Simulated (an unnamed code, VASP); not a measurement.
## AlP5 in VASP and in the unnamed code

File INCAR:

```
SYSTEM = AlP5
PREC     = Accurate       ! precision mode
ENCUT    = 600            ! plane-wave cutoff, eV
EDIFF    = 1E-6           ! SCF threshold, eV
ISMEAR   = 0              ! smearing method
SIGMA    = 0.1            ! smearing width, eV
LREAL    = .FALSE.        ! projectors in reciprocal space
LASPH    = .TRUE.         ! aspherical terms in the spheres
NELM     = 80             ! most SCF steps
ALGO     = Normal         ! electronic algorithm
ISIF     = 3              ! what is computed and relaxed
LWAVE    = .FALSE.        ! write WAVECAR
LCHARG   = .FALSE.        ! write CHGCAR
GGA      = PE             ! functional
IBRION   = 2              ! ionic algorithm
NSW      = 90             ! ionic steps
EDIFFG   = -0.04          ! ionic threshold
```

File KPOINTS:

```
regular mesh
0
G
  6 6 4
  0 0 0
```

POSCAR

```
AlP5
1.0
    5.5136980100      0.0000000000      0.0000000000
   -2.7568490100      4.7750025500      0.0000000000
    0.0000000000      0.0000000000      4.5940372000
Al P
1 5
Direct
    0.0000000000      0.0000000000      0.0000000000
    0.5000000000      0.0000000000      0.5000000000
    0.5000000000      0.5000000000      0.5000000000
    0.0000000000      0.5000000000      0.5000000000
    0.3333333300      0.6666666700      0.0000000000
    0.6666666700      0.3333333300      0.0000000000
```

Input for the unnamed code:

```yaml
crystal:
  lattice:
    - [5.51369801, 0.0, 0.0]
    - [-2.75684901, 4.77500255, 0.0]
    - [0.0, 0.0, 4.5940372]
  atoms:
    - { symbol: Al, position: [0.0, 0.0, 0.0] }
    - { symbol: P, position: [0.5, 0.0, 0.5] }
    - { symbol: P, position: [0.5, 0.5, 0.5] }
    - { symbol: P, position: [0.0, 0.5, 0.5] }
    - { symbol: P, position: [0.33333333, 0.66666667, 0.0] }
    - { symbol: P, position: [0.66666667, 0.33333333, 0.0] }
basis:
  ecutwfc: 420
kpoints:
  mp_grid: { grid: [6, 6, 4] }
hamiltonian:
  xc: pbe
scf:
  occupations: { method: gaussian, width: 0.1 }
  lower_state_search: "off"
output:
  forces: true
  stress: true
  eigenvalues: true
relax:
  adjacent_minimum: "off"
  f_tol: 0.04
  max_steps: 70
  cell: { stress_tol: 0.4 }
```

Change from the starting cell: species swapped into the GdRh5 type (P6/mmm, No. 191).

Alike in both runs: task relaxation of cell and atoms; functional PBE; k mesh 6 × 6 × 4; occupations gaussian, width 0.1 eV; no spin polarisation.

```csv
,VASP,unnamed code
version,VASP 6.6.1,unnamed code
potentials or method,"VASP PAW PBE potentials, release 64 (Al, P), cutoff 600 eV","scalar-relativistic, plane waves, PAW"
valence electrons in the cell,28,28
```

```csv
,VASP,unnamed code,unnamed code less VASP
"gap on the k mesh at the Fermi level, each at its own relaxed structure (eV)",none,none,-
relaxed volume (Å³/atom),16.03,16.10,+0.066
relaxed cell length with the largest relative difference (Å),4.265,4.271,+0.0063
```

A gap of «none» marks a metal or a gap that the smearing closes.

Noted on VASP's run: the volume moved by over 15 %.

Run times:

- unnamed code: 46 s of wall time on 1 thread of an Intel Xeon at 2.5 GHz (Skylake/Cascade Lake), started by `dft run input.yaml --threads 1 --pin off --max-ram 2560MiB --backend cpu --events-out ev --progress --plain --runs-dir out`.

Each time is that of a single run on a shared host, so it is rough. The unnamed code's time covers its whole relaxation, of 5 steps. The unnamed code was a development build.
